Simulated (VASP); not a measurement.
# TaIn30O48 (a cell with a defect) in VASP: single point with r2SCAN

Aim: the single point of TaIn30O48 (a cell with a defect) with r2SCAN.

Everything below comes from runs of VASP 6.6.1. Logs are shortened: lines on timing, memory, paths and dates and some standing lists are left out, and cuts for length are marked.

### Step 1. The cell of the first run

The cell holds a defect, 79 atoms: a = 10.289 Å, b = 10.289 Å, c = 10.289 Å, α = 90.00°, β = 90.00°, γ = 90.00°.

### Step 2. Single point, r2SCAN

File POSCAR:

```
TaIn30O48
1.0
   10.2885650300      0.0000000000      0.0000000000
    0.0000000000     10.2885650300      0.0000000000
    0.0000000000      0.0000000000     10.2885650300
In Ta O
30 1 48
Direct
   -0.0116924300      0.7482003500      0.5451974200
    0.4998711900      0.2438505900      0.0395230800
    0.0058967100      0.2557809700      0.4653976100
    0.4982170100      0.7465101000      0.9631831500
    0.7539586700      0.2455459300      0.7520382600
    0.2504726600      0.2529748000      0.7506473000
    0.7522727300      0.7488631900      0.2471279000
    0.0385235400      0.4927487800      0.2507705300
    0.5314171300     -0.0017176600      0.7529506700
    0.4633497400     -0.0014395100      0.2437899000
    0.9669210300      0.4989410300      0.7540448200
    0.0112573800      0.7453025500      0.0454701700
    0.4972111400      0.2510165200      0.5369650500
    0.0039185700      0.2460761200      0.9665959600
    0.5264984500      0.7436768600      0.4699170700
    0.2456790400      0.0426476800      0.5034941900
    0.7562301800      0.5322846800      0.0024794700
    0.0374741800     -0.0004618300      0.7536869800
    0.5437687900      0.4914412700      0.2430383300
    0.2415215200      0.7480788400      0.7434961400
    0.7533720300      0.2458438700      0.2523879600
    0.2503707000      0.2512739900      0.2545966700
    0.7526831600      0.7487991300      0.7596744600
    0.4704626000      0.4799250100      0.7624653400
    0.9692474900     -0.0029253300      0.2520096100
    0.2499324800      0.4667440800      0.0046501800
    0.7518446100      0.9685656300      0.5034512400
    0.2485238100      0.9584103000      0.0078635100
    0.7526649400      0.4587806100      0.5031338900
    0.7511422300      0.0315856200      0.0024931200
    0.2632885900      0.7205839400      0.3577175200
    0.3922058500      0.1503754200      0.3856327300
    0.8901978000      0.6548724900      0.8909502800
    0.1528653100      0.3805607900      0.3836910900
    0.6544569400      0.8820191200      0.8909316200
    0.3451401800      0.6118573500      0.8740176500
    0.8473654100      0.1163206600      0.3922206300
    0.1089284300      0.1589911000      0.6218193500
    0.6176808300      0.6510718900      0.1139682200
    0.3414485200      0.1190636200      0.1138249900
    0.8339613900      0.6151503900      0.6149068200
    0.3366636400      0.6917509200      0.5299664100
    0.8911117500      0.1520808700      0.1186186200
    0.1162218500      0.1093743200      0.3490416200
    0.6151130800      0.6057204600      0.8450171300
    0.3982884400      0.6302515500      0.2872690600
    0.8841653600      0.1079503900      0.8479098000
    0.3810720900      0.8779345100      0.8316083200
    0.8792877500      0.3894792500      0.3459997300
    0.4047593800      0.8577385000      0.1033563500
    0.8930990300      0.3434108900      0.6197110400
    0.1189718600      0.3888710700      0.8474019800
    0.6112273300      0.8885722800      0.3491396800
    0.1168197700      0.8871813800      0.1601994300
    0.6252442700      0.3848796000      0.6584888700
    0.0911548400      0.6635687700      0.3817911300
    0.6105638600      0.1524655800      0.8847551100
    0.1107953100      0.8439261600      0.8860942700
    0.6107117200      0.3420217700      0.3841243600
    0.3189027600      0.8950197500      0.3683044800
    0.8475901200      0.3801694100      0.8911970300
    0.3571687600      0.3817850900      0.6226554000
    0.8443458800      0.8808561600      0.1134802100
    0.1600490400      0.6114332400      0.1205270600
    0.6530954800      0.1136452900      0.6132901400
    0.0990552600      0.6259015800      0.6696988500
    0.6196905600      0.1078223700      0.1579167600
    0.3887838500      0.3394930400      0.8941658000
    0.8815949800      0.8430121400      0.3889059700
    0.1494984500      0.8876820300      0.6051875400
    0.6608752600      0.3766960400      0.1083697600
    0.1589910000      0.1138657300      0.8906790200
    0.6564657300      0.6097363000      0.3881455500
    0.3811496800      0.1067021200      0.6565715300
    0.8861636500      0.6069831300      0.1604111500
    0.3873832300      0.3862109700      0.1583678300
    0.8790742100      0.8922261000      0.6620702400
    0.1123330500      0.3395200100      0.1145761400
    0.6113616100      0.8388701700      0.6242763900
```

File INCAR.step1:

```
SYSTEM = TaIn30O48
ALGO = Normal ; EDIFF = 1E-5
ENCUT = 580 ; GGA = PE
GGA_COMPAT = .FALSE. ; ISMEAR = -1
LASPH = .TRUE. ; LCHARG = .FALSE.
LREAL = Auto ; LWAVE = .TRUE.
NBANDS = 390 ; NELECT = 690.0
NELM = 120 ; PREC = Accurate
SIGMA = 0.01
```

File INCAR.step2:

```
SYSTEM = TaIn30O48
ALGO = Normal ; EDIFF = 1E-6
ENCUT = 580 ; GGA_COMPAT = .FALSE.
ISIF = 2 ; ISMEAR = -1
ISTART = 1 ; LASPH = .TRUE.
LCHARG = .FALSE. ; LMIXTAU = .TRUE.
LREAL = Auto ; LWAVE = .FALSE.
METAGGA = R2SCAN ; NBANDS = 390
NELECT = 690.0 ; NELM = 120
PREC = Accurate ; SIGMA = 0.01
```

File KPOINTS:

```
k-points
0
G
  1 1 1
  0 0 0
```

Potentials or basis: VASP PAW PBE potentials, release 64 (In_d, Ta_pv, O).

Started as:

```console
> cat potpaw_PBE.64/In_d/POTCAR potpaw_PBE.64/Ta_pv/POTCAR potpaw_PBE.64/O/POTCAR > POTCAR
> cp INCAR.step1 INCAR
> mpirun -np 1 vasp_gam > vasp.out
> cp INCAR.step2 INCAR
> mpirun -np 1 vasp_gam > vasp.out
```

OUTCAR:

```text
SYSTEM = TaIn30O48
   EDIFF = 1E-6
   ENCUT = 580
   ISIF = 2
   ISMEAR = -1
   ISTART = 1
   LASPH = .TRUE.
   LREAL = Auto
   METAGGA = R2SCAN
   NELECT = 690.0
   NELM = 120
   PREC = Accurate

 ion  position               nearest neighbor table
   1  0.988  0.748  0.545-  66 2.13  56 2.17  69 2.18  77 2.21  41 2.22  70 2.28  23 3.28  20 3.31
                            11 3.35  27 3.35  18 3.40  31 3.44  29 3.86   7 3.91  25 3.96
   2  0.500  0.244  0.040-  68 2.12  57 2.17  40 2.21  67 2.23  76 2.23  71 2.26  10 3.31  19 3.33
                            22 3.39  30 3.41  21 3.41  26 3.46  24 3.76   9 3.90  28 3.93   6 3.93
   3  0.006  0.256  0.465-  34 2.15  51 2.16  38 2.17  44 2.23  49 2.26  37 2.30   8 3.31  22 3.32
                            16 3.32  29 3.36  21 3.40  25 3.47   6 3.87  11 3.90   5 3.93  27 3.96
   4  0.498  0.747  0.963-  50 2.08  39 2.21  45 2.24  35 2.25  48 2.26  36 2.29  23 3.35   9 3.39
                            28 3.40  24 3.45  17 3.47  20 3.48  26 3.87  10 3.90   7 3.92  19 3.92
   5  0.754  0.246  0.752-  55 2.18  47 2.18  61 2.21  51 2.22  65 2.23  57 2.23  29 3.37  30 3.39
                            14 3.39  11 3.41   9 3.42  13 3.45  24 3.79  27 3.83  18 3.86  17 3.92
   6  0.250  0.253  0.751-  62 2.17  52 2.19  38 2.19  68 2.24  74 2.24  72 2.24  24 3.25  16 3.34
                            13 3.36  14 3.37  18 3.41  26 3.42  11 3.86   3 3.87   9 3.90   2 3.93
   7  0.752  0.749  0.247-  63 2.15  39 2.19  75 2.20  69 2.20  73 2.26  53 2.30  15 3.26  17 3.36
                            12 3.38  25 3.39  19 3.41  27 3.47  30 3.85   1 3.91   4 3.92  10 3.93
   8  0.039  0.493  0.251-  34 2.14  75 2.17  49 2.18  64 2.20  78 2.24  56 2.28  22 3.31   3 3.31
                            26 3.35  12 3.36  31 3.47  21 3.88  14 3.89  17 3.89  29 3.94   7 3.95
   9  0.531  0.998  0.753-  48 2.14  74 2.15  57 2.24  65 2.25  35 2.25  79 2.26   4 3.39   5 3.42
                            23 3.43  30 3.44  13 3.44  27 3.44   2 3.90   6 3.90  15 3.92  16 3.93
  10  0.463  0.999  0.244-  50 2.13  67 2.15  53 2.18  40 2.21  60 2.23  32 2.26   2 3.31  28 3.31
                            22 3.40  16 3.52  15 3.57  31 3.71  30 3.88   4 3.90  21 3.92   7 3.93
  11  0.967  0.499  0.754-  66 2.08  52 2.16  61 2.23  51 2.25  33 2.28  41 2.31   1 3.35  17 3.37
                            23 3.39   5 3.41  29 3.42  14 3.42  20 3.82   6 3.86  26 3.90   3 3.90
  12  0.011  0.745  0.045-  54 2.17  58 2.18  64 2.20  33 2.22  75 2.25  63 2.32  28 3.30   8 3.36
                             7 3.38  25 3.38  17 3.45  26 3.80  20 3.91  11 3.95  23 3.97  18 3.99
  13  0.497  0.251  0.537-  62 2.16  32 2.16  59 2.17  74 2.27  65 2.28  55 2.28  24 3.32   6 3.36
                            16 3.38  29 3.41   9 3.44   5 3.45  22 3.86  27 3.93  19 3.94  21 3.94
  14  0.004  0.246  0.967-  78 2.12  43 2.17  72 2.24  47 2.24  52 2.25  61 2.26  18 3.37   6 3.37
                             5 3.39  11 3.42  26 3.42  30 3.43   8 3.89  22 3.90  28 3.91  21 3.91
  15  0.526  0.744  0.470-  79 2.06  73 2.10  42 2.12  53 2.13  46 2.58  60 2.84  31 2.95   7 3.26
                            27 3.29  19 3.50  10 3.57  29 3.76  23 3.78   9 3.92
  16  0.246  0.043  0.503-  70 2.15  44 2.18  60 2.19  74 2.20  38 2.21  32 2.23   3 3.32   6 3.34
                            22 3.34  18 3.38  13 3.38  10 3.52  31 3.64  25 3.87  20 3.91   9 3.93
  17  0.756  0.532  0.002-  61 2.15  71 2.17  33 2.19  39 2.20  75 2.24  45 2.30  19 3.33  23 3.35
                             7 3.36  11 3.37  12 3.45   4 3.47  24 3.88   8 3.89  21 3.91  14 3.91
  18  0.037  1.000  0.754-  47 2.16  77 2.18  72 2.22  70 2.23  58 2.23  38 2.25  20 3.33  14 3.37
                            16 3.38   1 3.40   6 3.41  28 3.43   5 3.86  23 3.90  30 3.92  27 3.92
  19  0.544  0.491  0.243-  46 2.12  76 2.13  71 2.18  59 2.22  39 2.24  73 2.25  21 3.32   2 3.33
                            17 3.33   7 3.41  29 3.45  15 3.50  26 3.90  22 3.90   4 3.92  13 3.94
  20  0.242  0.748  0.743-  66 2.07  48 2.16  36 2.21  58 2.22  70 2.23  42 2.47   1 3.31  18 3.33
                             4 3.48  28 3.48  24 3.63  11 3.82  12 3.91  16 3.91   9 3.94  26 3.95
  21  0.753  0.246  0.252-  37 2.19  49 2.19  43 2.20  67 2.20  71 2.22  59 2.23  19 3.32  29 3.38
                            30 3.39  25 3.39   3 3.40   2 3.41  27 3.85   8 3.88  14 3.91  17 3.91
  22  0.250  0.251  0.255-  34 2.13  40 2.20  76 2.21  78 2.22  44 2.23  32 2.24   8 3.31   3 3.32
                            16 3.34   2 3.39  26 3.40  10 3.40  13 3.86  25 3.90  14 3.90  19 3.90
  23  0.753  0.749  0.760-  35 2.17  33 2.18  41 2.19  77 2.21  79 2.22  45 2.22   1 3.28  17 3.35
                             4 3.35  11 3.39   9 3.43  27 3.47  15 3.78  30 3.83  18 3.90  12 3.97
  24  0.470  0.480  0.762-  62 2.11  45 2.15  68 2.15  55 2.15  36 2.20   6 3.25  13 3.32  26 3.37
                             4 3.45  20 3.63   2 3.76   5 3.79  17 3.88  29 3.95  23 4.01
  25  0.969  0.997  0.252-  54 2.12  44 2.15  43 2.25  63 2.26  37 2.27  69 2.30  12 3.38  21 3.39
                             7 3.39  30 3.43  27 3.43   3 3.47  28 3.84  16 3.87  22 3.90  14 3.91
  26  0.250  0.467  0.005-  64 2.12  36 2.23  78 2.24  68 2.25  52 2.25  76 2.28   8 3.35  24 3.37
[... 329 lines left out ...]
   IBRION =     -1    ionic relax: 0-MD 1-quasi-New 2-CG
   NFREE  =      0    steps in history (QN), initial steepest desc. (CG)
   ISIF   =      2    stress and relaxation
   ISYM   =      2    0-nonsym 1-usesym 2-fastsym
   POTIM  = 0.5000    time-step for ionic-motion
   TEBEG  =    0.0;   TEEND  =   0.0 temperature during run
   PSTRESS=    0.0 pullay stress
   NELECT =     690.0000    total number of electrons
   NUPDOWN=      -1.0000    fix difference up-down
   EMIN   =  10.00;   EMAX   =-10.00  energy-range for DOS
   EFERMI =   0.00;   METHOD = LEGACY
   ISMEAR =    -1;   SIGMA  =   0.01  broadening in eV -4-tet -1-fermi 0-gaus
   EFERMI_NEDOS =   21; number of points for ismear=-14 and -15
   IALGO  =     38    algorithm
   IMIX   =      4    mixing-type and parameters
     AMIX     =   0.40;   BMIX     =  1.00
     AMIX_MAG =   1.60;   BMIX_MAG =  1.00
  volume/ion in A,a.u.               =      13.79        93.03
  Fermi-wavevector in a.u.,A,eV,Ry     =   1.406057  2.657063 26.898683  1.976997
  Thomas-Fermi vector in A             =   2.528456
   LORBIT       =      0    0 simple, 1 ext, 2 COOP (PROOUT), +10 PAW based schemes
   METAGGA = R2SCAN    functional components
   LHFCALC =     F    Hartree Fock is set to
   AEXX    =    0.0000 exact exchange contribution
   IVDW    =     0    specifies the selected vdW correction
   LEPSILON=     F    determine dielectric tensor
   LRPA    =     F    only Hartree local field effects (RPA)
 non-spin polarized calculation
  energy-cutoff  :      580.00
  volume of cell :     1089.09
 maximum number of plane-waves:     17253
 NGX is ok and might be reduce to    84
   NGX = 41   NGY = 41   NGZ = 41

 number of electron     690.0000016 magnetization

 Free energy of the ion-electron system (eV)
  ---------------------------------------------------
  ext. energy  EPLUGINS =         0.00000000
  ---------------------------------------------------
  free energy    TOTEN  =     -1149.87224368 eV

  energy without entropy =    -1149.87224368  energy(sigma->0) =    -1149.87224368

 E-fermi :   4.9364     XC(G=0): -11.3208

 val. band max:        4.6466028896   @ k =   0.0000   0.0000   0.0000
 cond. band min:       5.8294562307   @ k =   0.0000   0.0000   0.0000
 fundamental gap:      1.1828533412
 Fermi energy:         4.9364496278

 k-point     1 :       0.0000    0.0000    0.0000
  band No.  band energies     occupation
      1     -31.3009      2.00000
      2     -31.2247      2.00000
      3     -31.1648      2.00000
      4     -14.4367      2.00000
      5     -14.2062      2.00000
      6     -14.1220      2.00000
[... 349 lines left out ...]
    356       9.6506      0.00000
    357       9.8899      0.00000
 [bands above 357 left out]

------------------------ aborting loop because EDIFF is reached ----------------------------------------

  FORCE on cell =-STRESS in cart. coord.  units (eV):
  Direction    XX          YY          ZZ          XY          YZ          ZX
  --------------------------------------------------------------------------------------
  -------------------------------------------------------------------------------------
  Total      -11.7791411    -11.3852537    -19.8357499     -3.3838744     -0.1080123     -5.6542328
  in kB      -17.3284527    -16.7489997    -29.1806381     -4.9780631     -0.1588983     -8.3180178
  external PRESSURE =     -21.0860302 kB  Pullay stress =       0.0000000 kB

 VOLUME and BASIS-vectors are now :
 -----------------------------------------------------------------------------
  energy-cutoff  :      580.00
  volume of cell :     1089.09
      direct lattice vectors                 reciprocal lattice vectors
    10.288565030  0.000000000  0.000000000     0.097195284  0.000000000  0.000000000
     0.000000000 10.288565030  0.000000000     0.000000000  0.097195284  0.000000000
     0.000000000  0.000000000 10.288565030     0.000000000  0.000000000  0.097195284

 POSITION                                       TOTAL-FORCE (eV/Angst)
 -----------------------------------------------------------------------------------
     10.16827      7.69791      5.60930         0.036676     -0.036450      0.007068
      5.14296      2.50887      0.40664        -0.033365      0.006573      0.000351
      0.06067      2.63162      4.78827         0.053502      0.034608      0.016587
      5.12594      7.68052      9.90977        -0.005869      0.029104      0.045178
      7.75715      2.52632      7.73739         0.002223      0.016814      0.008125
      2.57700      2.60275      7.72308        -0.012139      0.038550     -0.015656
[... 71 lines left out ...]
      1.15575      3.49317      1.17882         0.017323      0.016590     -0.034261
      6.29003      8.63077      6.42291         0.027733      0.005732     -0.044814
 -----------------------------------------------------------------------------------
    total drift:                                0.002419     -0.026381      0.064747

  FREE ENERGIE OF THE ION-ELECTRON SYSTEM (eV)
  ---------------------------------------------------
  free  energy   TOTEN  =     -1149.8722436810 eV

  energy  without entropy=    -1149.8722436810  energy(sigma->0) =    -1149.87224368
```

Run time: 1.9 h. Hardware: 1 thread of Intel Xeon 8259CL, shared host; peak memory 1.4 GiB.

What came out:

* Free energy: -1149.8722 eV
* Largest force: 0.302 eV/Å

Forces in eV/Å, atoms in the order of the input:
```
In   0.037 -0.036  0.007
In  -0.033  0.007  0.000
In   0.054  0.035  0.017
In  -0.006  0.029  0.045
In   0.002  0.017  0.008
In  -0.012  0.039 -0.016
In   0.014 -0.014 -0.025
In   0.043  0.003  0.050
In  -0.009 -0.010  0.011
In  -0.062 -0.023 -0.029
In   0.051  0.003 -0.029
In   0.028  0.007  0.018
In  -0.037  0.033 -0.009
In   0.025  0.010  0.020
In   0.047  0.013 -0.025
In  -0.026  0.027 -0.021
In   0.007 -0.004  0.015
In   0.002 -0.001  0.002
In  -0.043  0.040 -0.021
In  -0.071 -0.023 -0.022
In   0.007  0.002 -0.005
In  -0.015  0.035 -0.001
In   0.010  0.002  0.006
In  -0.023 -0.082  0.010
In   0.040  0.005  0.001
In  -0.007 -0.034  0.020
In   0.025  0.009  0.006
In  -0.002 -0.011  0.045
In   0.020 -0.007 -0.001
In   0.014 -0.003  0.001
Ta  -0.053 -0.045 -0.024
O   -0.028 -0.033  0.018
O   -0.068 -0.028  0.017
O   -0.156 -0.154 -0.186
O   -0.011  0.006 -0.048
O    0.044 -0.020 -0.028
O   -0.001 -0.021 -0.039
O    0.047 -0.051 -0.015
O    0.067 -0.031 -0.017
O    0.050  0.002  0.039
O   -0.001  0.006  0.037
O    0.123  0.165 -0.081
O   -0.049 -0.025 -0.013
O   -0.015  0.025  0.033
O   -0.018  0.034  0.019
O    0.083  0.018  0.116
O    0.009  0.048  0.017
O    0.030 -0.033 -0.011
O   -0.014 -0.051  0.027
O    0.060  0.103 -0.096
O   -0.062  0.016 -0.010
O   -0.019 -0.049  0.034
O   -0.012 -0.070  0.052
O   -0.120  0.057 -0.098
O    0.005 -0.042 -0.009
O    0.007  0.039  0.014
O    0.039 -0.024  0.012
O    0.028  0.046  0.003
O    0.056  0.019  0.002
O    0.056  0.005  0.063
O    0.018  0.024 -0.042
O    0.169 -0.167  0.187
O    0.001  0.018  0.051
O   -0.116 -0.103 -0.069
O   -0.008 -0.027  0.025
O   -0.123  0.134  0.104
O   -0.016  0.045 -0.028
O   -0.013  0.029  0.017
O   -0.059  0.023  0.028
O   -0.017  0.031  0.024
O   -0.030  0.027  0.054
O   -0.040 -0.016 -0.038
O   -0.047  0.027 -0.020
O    0.017  0.021 -0.024
O    0.006  0.032 -0.025
O    0.044 -0.042 -0.036
O    0.010 -0.057 -0.037
O    0.017  0.017 -0.034
O    0.028  0.006 -0.045
```

Levels at points of the mesh, in eV from the Fermi level:
| k point | band 341 | band 342 | band 343 | band 344 | band 345 | band 346 | band 347 | band 348 | band 349 | band 350 |
| --- | --- | --- | --- | --- | --- | --- | --- | --- | --- | --- |
| (0.00, 0.00, 0.00) | -0.61 | -0.56 | -0.50 | -0.47 | -0.29 | 0.89 | 3.23 | 3.49 | 3.53 | 3.79 |

Caveat: the k points lie up to 0.61 Å⁻¹ apart; the cell carries a net charge on a neutralising background, which shifts energy and pressure; the cell is charged against a uniform background, so pressure and absolute levels hang on convention; the PAW data sets were made with another functional, which shifts forces and pressure a little; spin-orbit coupling is left out, which moves the levels of the heavy elements.
